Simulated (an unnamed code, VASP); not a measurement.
KRb2 in VASP and in the unnamed code

```xyz
3
Lattice="-3.8079 3.8079 5.2192 3.8079 -3.8079 5.2192 3.8079 3.8079 -5.2192" Properties=species:S:1:pos:R:3 pbc="T T T"
K     0.0000    0.0000    5.2192
Rb    0.0000    3.8079    2.6096
Rb    3.8079    0.0000    2.6096
```

Alike in both runs: functional PBE; k mesh 10 × 10 × 10; occupations gaussian, width 0.1 eV; no spin polarisation.

The unnamed code relaxed the structure, and its values are those at the end. VASP's run is a single point on that final structure, the one shown.

|  | VASP | unnamed code |
| --- | --- | --- |
| version | VASP 6.6.1 | unnamed code |
| potentials or method | VASP PAW PBE potentials, release 64 (K_sv, Rb_sv) | scalar-relativistic, plane waves, PAW |
| plane-wave cutoff (eV) | 520 | 420 |
| valence electrons in the cell | 27 | 27 |

|  | VASP | unnamed code | unnamed code less VASP |
| --- | --- | --- | --- |
| gap on the k mesh at the Fermi level (eV) | none | none | - |
| pressure (GPa) | 0.0 | 0.0 | 0.00 |

A gap of «none» marks a metal or a gap that the smearing closes. The functional is the same, so the differences come from potentials, cutoffs and numerics.

How long it took:

|  | VASP | unnamed code |
| --- | --- | --- |
| wall time | not given | 65 s |
| run on | 1 core | 1 thread |
| processor | virtual AMD Turin | Intel Xeon Platinum 8175M (Skylake/Cascade Lake) |
| launch command | `mpirun -np 1 vasp_std > vasp.out` | `dft run input.yaml --threads 1 --pin off --max-ram 2560MiB --backend cpu --events-out ev --progress --plain --runs-dir out` |

Each time is that of a single run on a host shared with other jobs, which can slow it. The unnamed code's time covers its whole relaxation, of 2 steps. The unnamed code was a development build.
